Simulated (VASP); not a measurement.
# TiN (Fm-3m) in VASP: a series of runs

The runs below take TiN through relaxation of cell and atoms, single point, with PBE.

Everything below comes from runs of VASP 6.6.1. Logs are shortened: lines on timing, memory, paths and dates and some standing lists are left out, and cuts for length are marked.

### Step 1. The cell of the first run

Symmetry: Fm-3m, No. 225, cubic system. Conventional cell: a = 4.240 Å, b = 4.240 Å, c = 4.240 Å, α = 90.00°, β = 90.00°, γ = 90.00°. Within 2.8 Å of Ti (site symmetry m-3m) lie 6 N at 2.12 Å. N (site symmetry m-3m) has 6 Ti at 2.12 Å within 2.8 Å.

### Step 2. Relaxation of cell and atoms, PBE

INCAR

```
SYSTEM = TiN
PREC = Accurate
ENCUT = 600
EDIFF = 1E-7
ISMEAR = 0
SIGMA = 0.1
LREAL = .FALSE.
LASPH = .TRUE.
NELM = 120
ALGO = Normal
ISIF = 3
LWAVE = .FALSE.
LCHARG = .FALSE.
GGA = PE
IBRION = 2
NSW = 80
EDIFFG = -0.005
GGA_COMPAT = .FALSE.
NELMIN = 4
```

KPOINTS

```
Automatic mesh
0
G
  16 16 16
  0 0 0
```

POSCAR

```
TiN
1.0
    0.0000000000      2.1200000000      2.1200000000
    2.1200000000      0.0000000000      2.1200000000
    2.1200000000      2.1200000000      0.0000000000
Ti N
1 1
Direct
    0.0000000000      0.0000000000      0.0000000000
    0.5000000000      0.5000000000      0.5000000000
```

Potentials or basis: VASP PAW PBE potentials, release 64 (Ti_sv, N).

Command:

```
> cat potpaw_PBE.64/Ti_sv/POTCAR potpaw_PBE.64/N/POTCAR > POTCAR
> mpirun -np 1 vasp_std > vasp.out
```

OUTCAR:

```text
SYSTEM = TiN
   PREC = Accurate
   ENCUT = 600
   EDIFF = 1E-7
   ISMEAR = 0
   LREAL = .FALSE.
   LASPH = .TRUE.
   NELM = 120
   ISIF = 3
   GGA = PE
   IBRION = 2
   NSW = 80
   EDIFFG = -0.005
   NELMIN = 4

 ion  position               nearest neighbor table
   1  0.000  0.000  0.000-   2 2.12   2 2.12   2 2.12   2 2.12   2 2.12   2 2.12
   2  0.500  0.500  0.500-   1 2.12   1 2.12   1 2.12   1 2.12   1 2.12   1 2.12

  LATTYP: Found a face centered cubic cell.
 ALAT       =     4.2400000000

  Lattice vectors:

 A1 = (   0.0000000000,   2.1200000000,   2.1200000000)
 A2 = (   2.1200000000,   0.0000000000,   2.1200000000)
 A3 = (   2.1200000000,   2.1200000000,   0.0000000000)

Analysis of symmetry for initial positions (statically):
=====================================================================
 Subroutine PRICEL returns:
 Original cell was already a primitive cell.

 Routine SETGRP: Setting up the symmetry group for a
 face centered cubic supercell.

 Subroutine GETGRP returns: Found 48 space group operations
 (whereof 48 operations were pure point group operations)
 out of a pool of 48 trial point group operations.

The static configuration has the point symmetry O_h .

Analysis of symmetry for dynamics (positions and initial velocities):
=====================================================================
 Subroutine PRICEL returns:
 Original cell was already a primitive cell.

 Routine SETGRP: Setting up the symmetry group for a
 face centered cubic supercell.

 Subroutine GETGRP returns: Found 48 space group operations
 (whereof 48 operations were pure point group operations)
 out of a pool of 48 trial point group operations.

The dynamic configuration has the point symmetry O_h .

 Subroutine INISYM returns: Found 48 space group operations
 (whereof 48 operations are pure point group operations),
 and found     1 'primitive' translations

----------------------------------------------------------------------------------------

                                     Primitive cell

  volume of cell :      19.0563

  direct lattice vectors                    reciprocal lattice vectors
     0.000000000  2.120000000  2.120000000    -0.235849057  0.235849057  0.235849057
     2.120000000  0.000000000  2.120000000     0.235849057 -0.235849057  0.235849057
     2.120000000  2.120000000  0.000000000     0.235849057  0.235849057 -0.235849057

  length of vectors
     2.998132752  2.998132752  2.998132752     0.408502549  0.408502549  0.408502549

  position of ions in fractional coordinates (direct lattice)
     0.000000000  0.000000000  0.000000000
     0.500000000  0.500000000  0.500000000

  ion indices of the primitive-cell ions
   primitive index   ion index
                 1           1
                 2           2

----------------------------------------------------------------------------------------

 KPOINTS: Automatic mesh

Automatic generation of k-mesh.
 Grid dimensions read from file:
 generate k-points for:   16   16   16

 Generating k-lattice:

  Cartesian coordinates                     Fractional coordinates (reciprocal lattice)
    -0.014740566  0.014740566  0.014740566     0.062500000  0.000000000  0.000000000
     0.014740566 -0.014740566  0.014740566     0.000000000  0.062500000  0.000000000
     0.014740566  0.014740566 -0.014740566     0.000000000  0.000000000  0.062500000

  Length of vectors
     0.025531409  0.025531409  0.025531409

  Shift w.r.t. Gamma in fractional coordinates (k-lattice)
     0.000000000  0.000000000  0.000000000

 Subroutine IBZKPT returns following result:
 ===========================================

 Found    145 irreducible k-points:

 Following reciprocal coordinates:
            Coordinates               Weight
  0.000000  0.000000  0.000000      1.000000
  0.062500  0.000000  0.000000      8.000000
  0.125000  0.000000  0.000000      8.000000
  0.187500  0.000000  0.000000      8.000000
  0.250000  0.000000  0.000000      8.000000
  0.312500  0.000000  0.000000      8.000000
[... 16 lines left out ...]
 -0.125000  0.062500  0.000000     24.000000
 -0.062500  0.062500  0.000000     12.000000
 [... further k-points ...]
   k-points           NKPTS =    145   k-points in BZ     NKDIM =    145   number of bands    NBANDS=     12
   number of dos      NEDOS =    301   number of ions     NIONS =      2
   total plane-waves  NPLWV =  13824
   dimension x,y,z NGX =    24 NGY =   24 NGZ =   24
   dimension x,y,z NGXF=    48 NGYF=   48 NGZF=   48
   ions per type =               1   1
   NGX,Y,Z   is equivalent  to a cutoff of  13.31, 13.31, 13.31 a.u.
   NGXF,Y,Z  is equivalent  to a cutoff of  26.62, 26.62, 26.62 a.u.
 SYSTEM =  TiN
   PREC   = accura    normal or accurate (medium, high low for compatibility)
   ISTART =      0    job   : 0-new  1-cont  2-samecut
   ICHARG =      2    charge: 1-file 2-atom 10-const
   ISPIN  =      1    spin polarized calculation?
   LNONCOLLINEAR =      F non collinear calculations
   LSORBIT =      F    spin-orbit coupling
   LASPH  =      T    aspherical Exc in radial PAW
   ENCUT  =  600.0 eV  44.10 Ry    6.64 a.u.   5.99  5.99  5.99*2*pi/ulx,y,z
   NELM   =    120;   NELMIN=  4; NELMDL= -5     # of ELM steps
   EDIFF  = 0.1E-06   stopping-criterion for ELM
   LREAL  =      F    real-space projection
   EDIFFG = -.5E-02   stopping-criterion for IOM
   NSW    =     80    number of steps for IOM
   IBRION =      2    ionic relax: 0-MD 1-quasi-New 2-CG
   NFREE  =      1    steps in history (QN), initial steepest desc. (CG)
   ISIF   =      3    stress and relaxation
   ISYM   =      2    0-nonsym 1-usesym 2-fastsym
   POTIM  = 0.5000    time-step for ionic-motion
   TEBEG  =    0.0;   TEEND  =   0.0 temperature during run
   PSTRESS=    0.0 pullay stress
   NELECT =      17.0000    total number of electrons
   NUPDOWN=      -1.0000    fix difference up-down
   EMIN   =  10.00;   EMAX   =-10.00  energy-range for DOS
   EFERMI =   0.00;   METHOD = LEGACY
   ISMEAR =     0;   SIGMA  =   0.10  broadening in eV -4-tet -1-fermi 0-gaus
   EFERMI_NEDOS =   21; number of points for ismear=-14 and -15
   IALGO  =     38    algorithm
   IMIX   =      4    mixing-type and parameters
     AMIX     =   0.40;   BMIX     =  1.00
     AMIX_MAG =   1.60;   BMIX_MAG =  1.00
  volume/ion in A,a.u.               =       9.53        64.30
  Fermi-wavevector in a.u.,A,eV,Ry     =   1.575960  2.978133 33.792122  2.483651
  Thomas-Fermi vector in A             =   2.676865
   LORBIT       =      0    0 simple, 1 ext, 2 COOP (PROOUT), +10 PAW based schemes
   GGA     = PE    functional components
   LHFCALC =     F    Hartree Fock is set to
   AEXX    =    0.0000 exact exchange contribution
   IVDW    =     0    specifies the selected vdW correction
   LEPSILON=     F    determine dielectric tensor
   LRPA    =     F    only Hartree local field effects (RPA)
 conjugate gradient relaxation of ions
 non-spin polarized calculation
 Gauss-broadening in eV      SIGMA  =   0.10
  energy-cutoff  :      600.00
  volume of cell :       19.06
 maximum number of plane-waves:       652
   NGX = 11   NGY = 11   NGZ = 11

--------------------------------------- Ionic step        1  -------------------------------------------

 number of electron      17.0000002 magnetization

 Free energy of the ion-electron system (eV)
  ---------------------------------------------------
  ext. energy  EPLUGINS =         0.00000000
  ---------------------------------------------------
  free energy    TOTEN  =       -19.63978142 eV

  energy without entropy =      -19.63466198  energy(sigma->0) =      -19.63722170

------------------------ aborting loop because EDIFF is reached ----------------------------------------

  FORCE on cell =-STRESS in cart. coord.  units (eV):
  Direction    XX          YY          ZZ          XY          YZ          ZX
  --------------------------------------------------------------------------------------
  -------------------------------------------------------------------------------------
  Total        0.2004105      0.2004105      0.2004105      0.0000000     -0.0000000      0.0000000
  in kB       16.8497521     16.8497521     16.8497521      0.0000000     -0.0000000      0.0000000
  external PRESSURE =      16.8497521 kB  Pullay stress =       0.0000000 kB

 VOLUME and BASIS-vectors are now :
 -----------------------------------------------------------------------------
  energy-cutoff  :      600.00
  volume of cell :       19.06
      direct lattice vectors                 reciprocal lattice vectors
     0.000000000  2.120000000  2.120000000    -0.235849057  0.235849057  0.235849057
     2.120000000  0.000000000  2.120000000     0.235849057 -0.235849057  0.235849057
     2.120000000  2.120000000  0.000000000     0.235849057  0.235849057 -0.235849057
[... 37 lines left out ...]
 POSITION                                       TOTAL-FORCE (eV/Angst)
 -----------------------------------------------------------------------------------
      0.00000      2.13025      2.13025         0.000000      0.000000     -0.000000
      2.13025      2.13025      2.13025         0.000000     -0.000000      0.000000
 -----------------------------------------------------------------------------------
    total drift:                               -0.000000     -0.000000     -0.000000

  FREE ENERGIE OF THE ION-ELECTRON SYSTEM (eV)
  ---------------------------------------------------
  free  energy   TOTEN  =       -19.6392617445 eV

  energy  without entropy=      -19.6340932590  energy(sigma->0) =      -19.63667750

--------------------------------------- Ionic step        3  -------------------------------------------

 number of electron      17.0000002 magnetization

 Free energy of the ion-electron system (eV)
  ---------------------------------------------------
  ext. energy  EPLUGINS =         0.00000000
  ---------------------------------------------------
  free energy    TOTEN  =       -19.64040280 eV

  energy without entropy =      -19.63526283  energy(sigma->0) =      -19.63783282

 E-fermi :  11.3870     XC(G=0): -12.9929

 val. band max:       11.3622058376   @ k =  -0.3750   0.4375   0.1875
 cond. band min:      11.3909940200   @ k =   0.4375   0.1875   0.0625
 fundamental gap:      0.0287881824
 Fermi energy:        11.3869738783

 k-point     1 :       0.0000    0.0000    0.0000
  band No.  band energies     occupation
      1     -46.4969      2.00000
      2     -22.4804      2.00000
      3     -22.4804      2.00000
      4     -22.4804      2.00000
      5      -5.6896      2.00000
      6       9.3450      2.00000
      7       9.3450      2.00000
      8       9.3450      2.00000
      9      10.7713      2.00000
     10      10.7713      2.00000
     11      10.7713      2.00000
     12      11.9538      0.00000

 k-point     2 :       0.0625    0.0000    0.0000
  band No.  band energies     occupation
      1     -46.4934      2.00000
      2     -22.5056      2.00000
      3     -22.4825      2.00000
      4     -22.4825      2.00000
      5      -5.6140      2.00000
      6       8.8993      2.00000
      7       9.0141      2.00000
      8       9.0141      2.00000
      9      10.8863      2.00000
     10      10.8863      2.00000
     11      10.9996      2.00000
     12      12.2961      0.00000
[... 316 lines left out ...]
 k-point    24 :      -0.0625    0.0625    0.0000
  band No.  band energies     occupation
      1     -46.4876      2.00000
      2     -22.5406      2.00000
      3     -22.4959      2.00000
      4     -22.4814      2.00000
      5      -5.4919      2.00000
      6       8.2796      2.00000
      7       8.5094      2.00000
      8       8.8207      2.00000
      9      10.8871      2.00000
     10      11.1718      1.99766
     11      11.2828      1.85950
     12      12.3850      0.00000

 [... further k-points ...]

------------------------ aborting loop because EDIFF is reached ----------------------------------------

  FORCE on cell =-STRESS in cart. coord.  units (eV):
  Direction    XX          YY          ZZ          XY          YZ          ZX
  --------------------------------------------------------------------------------------
  -------------------------------------------------------------------------------------
  Total       -0.0011542     -0.0011542     -0.0011542      0.0000000      0.0000000     -0.0000000
  in kB       -0.0964448     -0.0964448     -0.0964448      0.0000000      0.0000000     -0.0000000
  external PRESSURE =      -0.0964448 kB  Pullay stress =       0.0000000 kB

 VOLUME and BASIS-vectors are now :
 -----------------------------------------------------------------------------
  energy-cutoff  :      600.00
  volume of cell :       19.17
      direct lattice vectors                 reciprocal lattice vectors
     0.000000000  2.124336270  2.124336270    -0.235367633  0.235367633  0.235367633
     2.124336270 -0.000000000  2.124336270     0.235367633 -0.235367633  0.235367633
     2.124336270  2.124336270 -0.000000000     0.235367633  0.235367633 -0.235367633

 POSITION                                       TOTAL-FORCE (eV/Angst)
 -----------------------------------------------------------------------------------
      0.00000      0.00000     -0.00000        -0.000000     -0.000000     -0.000000
      2.12434      2.12434      2.12434         0.000000      0.000000      0.000000
 -----------------------------------------------------------------------------------
    total drift:                                0.000000     -0.000000     -0.000000

  FREE ENERGIE OF THE ION-ELECTRON SYSTEM (eV)
  ---------------------------------------------------
  free  energy   TOTEN  =       -19.6404027991 eV

  energy  without entropy=      -19.6352628314  energy(sigma->0) =      -19.63783282

 reached required accuracy - stopping structural energy minimisation
```

Wall time 55 s (1 thread of Intel Xeon 8481C, shared host); peak memory 0.18 GiB.

Results:

```yaml
Free_energy: -19.6404 eV
Relaxed_volume: 9.59 Å³/atom
Relaxed_cell: a = 3.004 Å, b = 3.004 Å, c = 3.004 Å, α = 60.00°, β = 60.00°, γ = 60.00°
Space_group_after_relaxing_to_0.1_Å: Fm-3m (No. 225)
Energy_gained_by_relaxing: 0.3 meV/atom
Ionic_steps: 3
Pressure_after_relaxing: 0.0 GPa
Band_gap_on_the_k_mesh: zero (an odd number of electrons rules out a gap without spin polarisation)
```

The path:
```csv
step,energy change (eV),largest force (eV/Å),pressure (GPa),volume (Å³)
1,0.0000,0.0000,1.68,19.06
2,0.0005,0.0000,-2.24,19.33
3,-0.0006,0.0000,-0.01,19.17
```

Final structure:
```cif
data_structure
_symmetry_space_group_name_H-M 'P 1'
_symmetry_Int_Tables_number 1
_cell_length_a 3.0043
_cell_length_b 3.0043
_cell_length_c 3.0043
_cell_angle_alpha 60.000
_cell_angle_beta 60.000
_cell_angle_gamma 60.000
_cell_volume 19.17
loop_
_atom_site_label
_atom_site_type_symbol
_atom_site_fract_x
_atom_site_fract_y
_atom_site_fract_z
_atom_site_occupancy
Ti1 Ti 0.00000 0.00000 0.00000 1
N1 N 0.50000 0.50000 0.50000 1
```

Levels at points of the mesh, in eV from the Fermi level:
```csv
k point,band 4,band 5,band 6,band 7,band 8,band 9,band 10,band 11,band 12
"(0.00, 0.00, 0.00)",-33.87,-17.08,-2.04,-2.04,-2.04,-0.62,-0.62,-0.62,0.57
"(0.50, 0.00, 0.00)",-33.92,-14.64,-8.05,-5.46,-5.46,1.66,1.66,2.33,5.68
"(0.50, 0.50, 0.00)",-34.07,-15.67,-5.83,-3.23,-3.23,-3.05,1.62,2.36,2.36
```

Caveat: an odd number of electrons without spin polarisation forces a metal; a magnetic or distorted state may lie lower.

### Step 3. Single point, PBE

This run uses another cell than the first one, of 9.60 Å³/atom.

INCAR

```
  PREC = Accurate
  ENCUT = 600
  EDIFF = 1E-6
  ISMEAR = 0
  SIGMA = 0.1
  LREAL = False
  LASPH = True
  NELM = 120
  ALGO = Normal
  ISIF = 2
  LWAVE = False
  LCHARG = True
  GGA = PE
  LELF = True
  LVHAR = True
  NBANDS = 16
  GGA_COMPAT = False
```

KPOINTS

```
regular mesh
0
Gamma
  4 4 4
```

POSCAR

```
TiN
1.0
    0.0000000000      2.1249643031      2.1249643031
    2.1249643031      0.0000000000      2.1249643031
    2.1249643031      2.1249643031      0.0000000000
Ti N
1 1
Direct
    0.0000000000      0.0000000000      0.0000000000
    0.5000000000      0.5000000000      0.5000000000
```

Potentials or basis: VASP PAW PBE potentials, release 64 (Ti_sv, N).

Command:

```
> cat potpaw_PBE.64/Ti_sv/POTCAR potpaw_PBE.64/N/POTCAR > POTCAR
> mpirun -np 1 vasp_std > vasp.out
```

Run time: 6.4 s. Hardware: 1 thread of Intel Xeon 8481C, shared host; peak memory 0.13 GiB.

It converged, with:

```
Free energy            : -19.6078 eV
Pressure               : 0.4 GPa
Band gap on the k mesh : zero (an odd number of electrons rules out a gap without spin polarisation)
```

Levels at points of the mesh, in eV from the Fermi level:
```tsv
k point	band 5	band 6	band 7	band 8	band 9	band 10	band 11	band 12
(0.00, 0.00, 0.00)	-16.75	-1.71	-1.71	-1.71	-0.32	-0.32	-0.32	0.86
(0.50, 0.00, 0.00)	-14.32	-7.73	-5.14	-5.14	1.95	1.95	2.62	5.98
(0.50, 0.50, 0.00)	-15.34	-5.50	-2.90	-2.90	-2.75	1.91	2.64	2.64
```

Caveat: the k points lie up to 0.64 Å⁻¹ apart, too coarse for converged energies and pressures of a metal; an odd number of electrons without spin polarisation forces a metal; a magnetic or distorted state may lie lower.

(Part 1 of 2 ends here.)

The gap in the log of VASP goes by the Fermi energy; the results here count the filled bands.